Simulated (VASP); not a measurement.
# AlAs in VASP: a series of runs

The runs below take AlAs through single point, with PBE+D3(BJ).

Everything below comes from runs of VASP 6.6.1. Logs are shortened: lines on timing, memory, paths and dates and some standing lists are left out, and cuts for length are marked.

**1. The cell of the first run**

The cell holds a slab with vacuum, 4 atoms: a = 4.038 Å, b = 4.038 Å, c = 18.417 Å, α = 90.00°, β = 90.00°, γ = 120.00°.

**2. Single point, PBE+D3(BJ) (layers slid over each other)**

INCAR reads:

```
ALGO     = Normal         # electronic algorithm
DIPOL    = 0.5 0.5 0.365
EDIFF    = 1E-6           # SCF threshold, eV
ENCUT    = 400            # plane-wave cutoff, eV
GGA      = PE             # functional
GGA_COMPAT= F            
IDIPOL   = 3            
ISIF     = 2              # what is computed and relaxed
ISMEAR   = 0              # smearing method
IVDW     = 12             # dispersion correction
LASPH    = T              # aspherical terms in the spheres
LCHARG   = T              # write CHGCAR
LDIPOL   = T            
LELF     = T              # ELF
LREAL    = F              # projectors in reciprocal space
LVACPOTAV= T            
LVHAR    = T            
LWAVE    = F              # write WAVECAR
NBANDS   = 16             # bands
NELM     = 120            # most SCF steps
NELMDL   = -8           
PREC     = Accurate       # precision mode
SIGMA    = 0.05           # smearing width, eV
```

KPOINTS reads:

```
k-points
0
Gamma
  9 9 1
```

POSCAR reads:

```
AlAs
1.0
    4.0381638309      0.0000000000      0.0000000000
   -2.0190819154      3.4971524622      0.0000000000
    0.0000000000      0.0000000000     18.4172773539
Al As
2 2
Direct
    0.3333333333      0.6666666667      0.2692384212
    0.3333333333      0.6666666667      0.4863518739
    0.6666666667      0.3333333333      0.2443357894
    0.6666666667      0.3333333333      0.4614492421
```

Potentials or basis: VASP PAW PBE potentials, release 64 (Al, As).

Launch:

```console
> cat potpaw_PBE.64/Al/POTCAR potpaw_PBE.64/As/POTCAR > POTCAR
> mpirun -np 1 vasp_std > vasp.out
```

OUTCAR:

```text
EDIFF = 1E-6
   ENCUT = 400
   GGA = PE
   ISIF = 2
   ISMEAR = 0
   IVDW = 12
   LASPH = T
   LREAL = F
   NELM = 120
   NELMDL = -8
   PREC = Accurate
 IVDW          = 12

 ion  position               nearest neighbor table
   1  0.333  0.667  0.269-   3 2.38   3 2.38   3 2.38
   2  0.333  0.667  0.486-   4 2.38   4 2.38   4 2.38
   3  0.667  0.333  0.244-   1 2.38   1 2.38   1 2.38
   4  0.667  0.333  0.461-   2 2.38   2 2.38   2 2.38

  LATTYP: Found a hexagonal cell.
 ALAT       =     4.0381638309
 C/A-ratio  =     4.5608048918

  Lattice vectors:

 A1 = (   4.0381638309,   0.0000000000,   0.0000000000)
 A2 = (  -2.0190819154,   3.4971524622,   0.0000000000)
 A3 = (   0.0000000000,   0.0000000000,  18.4172773539)

Analysis of symmetry for initial positions (statically):
=====================================================================
 Subroutine PRICEL returns:
 Original cell was already a primitive cell.

 Routine SETGRP: Setting up the symmetry group for a
 hexagonal supercell.

 Subroutine GETGRP returns: Found  6 space group operations
 (whereof  6 operations were pure point group operations)
 out of a pool of 24 trial point group operations.

The static configuration has the point symmetry C_3v.

Analysis of symmetry for dynamics (positions and initial velocities):
=====================================================================
 Subroutine PRICEL returns:
 Original cell was already a primitive cell.

 Routine SETGRP: Setting up the symmetry group for a
 hexagonal supercell.

 Subroutine GETGRP returns: Found  6 space group operations
 (whereof  6 operations were pure point group operations)
 out of a pool of 24 trial point group operations.

The dynamic configuration has the point symmetry C_3v.

 Subroutine INISYM returns: Found  6 space group operations
 (whereof  6 operations are pure point group operations),
 and found     1 'primitive' translations

----------------------------------------------------------------------------------------

                                     Primitive cell

  volume of cell :     260.0902

  direct lattice vectors                    reciprocal lattice vectors
     4.038163831  0.000000000  0.000000000     0.247637303  0.142973464  0.000000000
    -2.019081915  3.497152462  0.000000000     0.000000000  0.285946927  0.000000000
     0.000000000  0.000000000 18.417277354     0.000000000  0.000000000  0.054296842

  length of vectors
[... 79 lines left out ...]
   ISIF   =      2    stress and relaxation
   ISYM   =      2    0-nonsym 1-usesym 2-fastsym
   POTIM  = 0.5000    time-step for ionic-motion
   TEBEG  =    0.0;   TEEND  =   0.0 temperature during run
   PSTRESS=    0.0 pullay stress
   NELECT =      16.0000    total number of electrons
   NUPDOWN=      -1.0000    fix difference up-down
   EMIN   =  10.00;   EMAX   =-10.00  energy-range for DOS
   EFERMI =   0.00;   METHOD = LEGACY
   ISMEAR =     0;   SIGMA  =   0.05  broadening in eV -4-tet -1-fermi 0-gaus
   EFERMI_NEDOS =   21; number of points for ismear=-14 and -15
   IALGO  =     38    algorithm
   IMIX   =      4    mixing-type and parameters
     AMIX     =   0.40;   BMIX     =  1.00
     AMIX_MAG =   1.60;   BMIX_MAG =  1.00
  volume/ion in A,a.u.               =      65.02       438.79
  Fermi-wavevector in a.u.,A,eV,Ry     =   0.646259  1.221253  5.682489  0.417651
  Thomas-Fermi vector in A             =   1.714184
   LORBIT       =      0    0 simple, 1 ext, 2 COOP (PROOUT), +10 PAW based schemes
   GGA     = PE    functional components
   LHFCALC =     F    Hartree Fock is set to
   AEXX    =    0.0000 exact exchange contribution
   IVDW    =    12    specifies the selected vdW correction
   LEPSILON=     F    determine dielectric tensor
   LRPA    =     F    only Hartree local field effects (RPA)
 non-spin polarized calculation
 Gauss-broadening in eV      SIGMA  =   0.05
  energy-cutoff  :      400.00
  volume of cell :      260.09
 maximum number of plane-waves:      4789
 NGX is ok and might be reduce to    28
   NGX = 13   NGY = 13   NGZ = 61

 number of electron      15.9999999 magnetization

 dipolmoment           0.000000      0.000000     -0.114795 electrons x Angstroem

 Free energy of the ion-electron system (eV)
  ---------------------------------------------------
  ext. energy  EPLUGINS =         0.00000000
  ---------------------------------------------------
  free energy    TOTEN  =       -16.63792017 eV

  energy without entropy =      -16.63792017  energy(sigma->0) =      -16.63792017

 E-fermi :  -1.2287     XC(G=0):  -4.0499

 val. band max:       -1.4518405076   @ k =   0.3333   0.3333   0.0000
 cond. band min:      -0.8206381483   @ k =   0.3333   0.3333   0.0000
 fundamental gap:      0.6312023592
 Fermi energy:        -1.2287359430

 k-point     1 :       0.0000    0.0000    0.0000
  band No.  band energies     occupation
      1     -13.4089      2.00000
      2     -12.6285      2.00000
      3      -4.9654      2.00000
      4      -3.4512      2.00000
      5      -3.0513      2.00000
      6      -3.0513      2.00000
[... 205 lines left out ...]
      3      -7.4869      2.00000
      4      -6.6818      2.00000
      5      -5.7465      2.00000
      6      -4.9674      2.00000
[... 8 lines left out ...]
     15       4.8431      0.00000
     16       4.8935      0.00000

------------------------ aborting loop because EDIFF is reached ----------------------------------------

 Edisp (eV)   -0.73963

 E8    (eV) :    -0.3334

  FORCE on cell =-STRESS in cart. coord.  units (eV):
  Direction    XX          YY          ZZ          XY          YZ          ZX
  --------------------------------------------------------------------------------------
  -------------------------------------------------------------------------------------
  Total      -0.14129    -0.14129     0.83069    -0.00000    -0.00000     0.00000
  in kB      -0.87038    -0.87038     5.11709    -0.00000    -0.00000     0.00000
  external pressure =        1.13 kB  Pullay stress =        0.00 kB

 VOLUME and BASIS-vectors are now :
 -----------------------------------------------------------------------------
  energy-cutoff  :      400.00
  volume of cell :      260.09
      direct lattice vectors                 reciprocal lattice vectors
     4.038163831  0.000000000  0.000000000     0.247637303  0.142973464  0.000000000
    -2.019081915  3.497152462  0.000000000     0.000000000  0.285946927  0.000000000
     0.000000000  0.000000000 18.417277354     0.000000000  0.000000000  0.054296842

 POSITION                                       TOTAL-FORCE (eV/Angst)
 -----------------------------------------------------------------------------------
     -0.00000      2.33143      4.95864         0.000000     -0.000000     -0.043665
     -0.00000      2.33143      8.95728        -0.000000      0.000000      0.161850
      2.01908      1.16572      4.50000         0.000000      0.000000     -0.154854
      2.01908      1.16572      8.49864        -0.000000     -0.000000      0.036669
 -----------------------------------------------------------------------------------
    total drift:                               -0.000000     -0.000000      0.000132

  FREE ENERGIE OF THE ION-ELECTRON SYSTEM (eV)
  ---------------------------------------------------
  free  energy   TOTEN  =       -17.3775550471 eV

  energy  without entropy=      -17.3775550471  energy(sigma->0) =      -17.37755505

 vacuum level on the upper side and lower side of the slab         2.450         3.921
```

OSZICAR:

```text
N       E                     dE             d eps       ncg     rms          rms(c)
DAV:   1     0.647667874508E+02    0.64767E+02   -0.41483E+03   384   0.569E+02
DAV:   2    -0.979110908575E+01   -0.74558E+02   -0.66927E+02   512   0.108E+02
DAV:   3    -0.173150780089E+02   -0.75240E+01   -0.74372E+01   544   0.384E+01
[... 17 lines left out ...]
DAV:  21    -0.166379003362E+02   -0.21490E-04   -0.12760E-06   448   0.373E-03    0.132E-03
DAV:  22    -0.166379166822E+02   -0.16346E-04   -0.69064E-07   480   0.258E-03    0.584E-04
DAV:  23    -0.166379189786E+02   -0.22965E-05   -0.97986E-08   360   0.104E-03    0.434E-04
DAV:  24    -0.166379200906E+02   -0.11120E-05   -0.86108E-08   376   0.887E-04    0.135E-04
DAV:  25    -0.166379201677E+02   -0.77131E-07   -0.15406E-08   448   0.428E-04
   1 F= -.17377555E+02 E0= -.17377555E+02  d E =-.157045E-11
```

Wall time 2.4 min (1 thread of Intel Xeon 8481C, shared host); peak memory 0.29 GiB.

Results:

| Property | Result |
| --- | --- |
| Free energy | -17.3776 eV |
| Largest force | 0.162 eV/Å |
| Band gap on the k mesh | 0.63 eV |
| Dispersion energy per atom | -0.185 eV |

Forces in eV/Å, atoms in the order of the input:
```
Al   0.000  0.000 -0.044
Al   0.000  0.000  0.162
As   0.000  0.000 -0.155
As   0.000  0.000  0.037
```

Levels at points of the mesh, in eV from the valence-band top:
| k point | band 4 | band 5 | band 6 | band 7 | band 8 | band 9 | band 10 | band 11 | band 12 | band 13 |
| --- | --- | --- | --- | --- | --- | --- | --- | --- | --- | --- |
| (0.00, 0.00, 0.00) | -2.00 | -1.60 | -1.60 | -0.84 | -0.84 | 0.66 | 1.70 | 2.79 | 3.69 | 3.69 |

Caveat: the cell differs from its parent crystal (layers slid over each other); semilocal functionals underestimate gaps, and a narrow one can read as zero.

**3. Single point, PBE+D3(BJ) (layers slid over each other)**

INCAR reads:

```
ALGO = Normal ; DIPOL = 0.5 0.5 0.380
EDIFF = 1E-6 ; ENCUT = 400
GGA = PE ; GGA_COMPAT = F
IDIPOL = 3 ; ISIF = 2
ISMEAR = 0 ; IVDW = 12
LASPH = T ; LCHARG = F
LDIPOL = T ; LREAL = F
LWAVE = F ; NBANDS = 16
NELM = 120 ; NELMDL = -8
PREC = Accurate ; SIGMA = 0.05
```

KPOINTS is that of step 2.

POSCAR reads:

```
AlAs
1.0
    4.0381638309      0.0000000000      0.0000000000
   -2.0190819154      3.4971524622      0.0000000000
    0.0000000000      0.0000000000     18.4172773539
Al As
2 2
Direct
    0.3333333333      0.6666666667      0.2692384212
    0.3333333333      0.6666666667      0.5151292002
    0.6666666667      0.3333333333      0.2443357894
    0.6666666667      0.3333333333      0.4902265684
```

Potentials or basis: VASP PAW PBE potentials, release 64 (Al, As).

Launch:

```console
> cat potpaw_PBE.64/Al/POTCAR potpaw_PBE.64/As/POTCAR > POTCAR
> mpirun -np 1 vasp_std > vasp.out
```

It took 62 s on 1 thread of Intel Xeon 8481C, shared host; peak memory 0.3 GiB.

Results (log left out):

| Quantity | Value |
| --- | --- |
| Free energy | -17.4103 eV |
| Largest force | 0.054 eV/Å |
| Band gap on the k mesh | 0.88 eV (least direct gap 1.07 eV) |
| Dispersion energy per atom | -0.169 eV |

Forces in eV/Å, atoms in the order of the input:
```
Al   0.000  0.000  0.033
Al   0.000  0.000  0.030
As   0.000  0.000 -0.010
As   0.000  0.000 -0.054
```

Levels at points of the mesh, in eV from the valence-band top:
| k point | band 6 | band 7 | band 8 | band 9 | band 10 | band 11 |
| --- | --- | --- | --- | --- | --- | --- |
| (0.00, 0.00, 0.00) | -1.41 | -0.63 | -0.63 | 0.88 | 1.81 | 2.89 |

Caveat: the cell differs from its parent crystal (layers slid over each other).

**4. Single point, PBE+D3(BJ) (layers slid over each other)**

INCAR reads:

```
SYSTEM = AlAs
ALGO = Normal
DIPOL = 0.5 0.5 0.407
EDIFF = 1E-6
ENCUT = 400
GGA = PE
GGA_COMPAT = .False.
IDIPOL = 3
ISIF = 2
ISMEAR = 0
IVDW = 12
LASPH = .True.
LCHARG = .False.
LDIPOL = .True.
LREAL = .False.
LWAVE = .False.
NBANDS = 16
NELM = 120
NELMDL = -8
PREC = Accurate
SIGMA = 0.05
```

KPOINTS reads:

```
k-points
0
Gamma
  9 9 1
  0 0 0
```

POSCAR reads:

```
AlAs
1.0
    4.0381638309      0.0000000000      0.0000000000
   -2.0190819154      3.4971524622      0.0000000000
    0.0000000000      0.0000000000     18.4172773539
Al As
2 2
Direct
    0.3333333333      0.6666666667      0.2692384212
    0.6666666667      0.3333333333      0.5694260423
    0.6666666667      0.3333333333      0.2443357894
    1.0000000000      0.0000000000      0.5445234105
```

Potentials or basis: VASP PAW PBE potentials, release 64 (Al, As).

Launch:

```console
> cat potpaw_PBE.64/Al/POTCAR potpaw_PBE.64/As/POTCAR > POTCAR
> mpirun -np 1 vasp_std > vasp.out
```

OUTCAR:

```text
SYSTEM = AlAs
   EDIFF = 1E-6
   ENCUT = 400
   GGA = PE
   ISIF = 2
   ISMEAR = 0
   IVDW = 12
   LASPH = .True.
   LREAL = .False.
   NELM = 120
   NELMDL = -8
   PREC = Accurate
 IVDW          = 12

 ion  position               nearest neighbor table
   1  0.333  0.667  0.269-   3 2.38   3 2.38   3 2.38
   2  0.667  0.333  0.569-   4 2.38   4 2.38   4 2.38
   3  0.667  0.333  0.244-   1 2.38   1 2.38   1 2.38
   4  0.000  0.000  0.545-   2 2.38   2 2.38   2 2.38

  LATTYP: Found a hexagonal cell.
 ALAT       =     4.0381638309
 C/A-ratio  =     4.5608048918

  Lattice vectors:

 A1 = (   4.0381638309,   0.0000000000,   0.0000000000)
 A2 = (  -2.0190819154,   3.4971524622,   0.0000000000)
 A3 = (   0.0000000000,   0.0000000000,  18.4172773539)

Analysis of symmetry for initial positions (statically):
=====================================================================
 Subroutine PRICEL returns:
 Original cell was already a primitive cell.

 Routine SETGRP: Setting up the symmetry group for a
 hexagonal supercell.

 Subroutine GETGRP returns: Found  6 space group operations
[... 166 lines left out ...]
 k-point     1 :       0.0000    0.0000    0.0000
  band No.  band energies     occupation
      1     -13.3360      2.00000
      2     -12.5387      2.00000
      3      -4.5482      2.00000
      4      -3.7157      2.00000
      5      -2.9898      2.00000
      6      -2.9898      2.00000
[... 205 lines left out ...]
      3      -7.3823      2.00000
      4      -6.5853      2.00000
      5      -5.6704      2.00000
      6      -4.8721      2.00000
[... 8 lines left out ...]
     15       4.7484      0.00000
     16       4.8136      0.00000

------------------------ aborting loop because EDIFF is reached ----------------------------------------

 vacuum level on the upper side and lower side of the slab       (xc-potential included)        -0.992         0.581

 Edisp (eV)   -0.60007

 E8    (eV) :    -0.2675

  FORCE on cell =-STRESS in cart. coord.  units (eV):
  Direction    XX          YY          ZZ          XY          YZ          ZX
  --------------------------------------------------------------------------------------
  -------------------------------------------------------------------------------------
  Total       0.07566     0.07566    -0.35745     0.00000    -0.00000     0.00000
  in kB       0.46606     0.46606    -2.20194     0.00000    -0.00000     0.00000
  external pressure =       -0.42 kB  Pullay stress =        0.00 kB

 VOLUME and BASIS-vectors are now :
 -----------------------------------------------------------------------------
  energy-cutoff  :      400.00
  volume of cell :      260.09
      direct lattice vectors                 reciprocal lattice vectors
     4.038163831  0.000000000  0.000000000     0.247637303  0.142973464  0.000000000
    -2.019081915  3.497152462  0.000000000     0.000000000  0.285946927  0.000000000
     0.000000000  0.000000000 18.417277354     0.000000000  0.000000000  0.054296842

 POSITION                                       TOTAL-FORCE (eV/Angst)
 -----------------------------------------------------------------------------------
     -0.00000      2.33143      4.95864        -0.000000     -0.000000      0.041587
      2.01908      1.16572     10.48728        -0.000000      0.000000     -0.020708
      2.01908      1.16572      4.50000         0.000000      0.000000      0.020587
      0.00000      0.00000     10.02864         0.000000     -0.000000     -0.041466
 -----------------------------------------------------------------------------------
    total drift:                                0.000000     -0.000000     -0.000160

  FREE ENERGIE OF THE ION-ELECTRON SYSTEM (eV)
  ---------------------------------------------------
  free  energy   TOTEN  =       -17.3634616771 eV

  energy  without entropy=      -17.3634616771  energy(sigma->0) =      -17.36346168

 vacuum level on the upper side and lower side of the slab         2.121         3.759
```

OSZICAR:

```text
N       E                     dE             d eps       ncg     rms          rms(c)
DAV:   1     0.614867106262E+02    0.61487E+02   -0.41414E+03   384   0.570E+02
DAV:   2    -0.109780323686E+02   -0.72465E+02   -0.66626E+02   592   0.107E+02
DAV:   3    -0.175187108650E+02   -0.65407E+01   -0.64757E+01   528   0.358E+01
[... 15 lines left out ...]
DAV:  19    -0.167633169038E+02   -0.49640E-04   -0.22321E-06   552   0.646E-03    0.297E-03
DAV:  20    -0.167633782041E+02   -0.61300E-04   -0.46867E-06   480   0.824E-03    0.128E-03
DAV:  21    -0.167633885234E+02   -0.10319E-04   -0.90593E-07   472   0.316E-03    0.684E-04
DAV:  22    -0.167633901782E+02   -0.16547E-05   -0.89682E-08   456   0.143E-03    0.300E-04
DAV:  23    -0.167633905477E+02   -0.36951E-06   -0.37221E-08   424   0.886E-04
   1 F= -.17363462E+02 E0= -.17363462E+02  d E =-.331019E-12
```

Run time: 61 s. Hardware: 1 thread of Intel Xeon 8481C, shared host; peak memory 0.3 GiB.

Results:

```
Free energy                : -17.3635 eV
Largest force              : 0.042 eV/Å
Band gap on the k mesh     : 1.00 eV (least direct gap 1.36 eV)
Dispersion energy per atom : -0.150 eV
```

Forces on the atoms (eV/Å):
```
Al   0.000  0.000  0.042
Al   0.000  0.000 -0.021
As   0.000  0.000  0.021
As   0.000  0.000 -0.041
```

Levels at points of the mesh, in eV from the valence-band top:
```
           k point  band 5  band 6  band 7  band 8  band 9  band 10  band 11  band 12
(0.00, 0.00, 0.00)   -1.32   -1.32   -0.53   -0.53    1.00     1.83     2.93     3.98
```

Caveat: the cell differs from its parent crystal (layers slid over each other).

**5. Overview**

```tsv
cell	gap on the mesh (eV)	largest force (eV/Å)
as given, atomic positions A	0.63	0.16
as given, atomic positions B	0.88	0.05
as given, atomic positions C	1.00	0.04
```

Alike in all rows: task single point; level PBE+D3(BJ); potentials or basis VASP PAW PBE potentials, release 64 (Al, As); no spin polarisation; k mesh 9 × 9 × 1; cutoff (eV) 400; smearing gaussian 0.05 eV.

Caveats: semilocal functionals underestimate gaps, and a narrow one can read as zero (at least some runs).

Absolute energies hang on the potentials; compare differences alone.
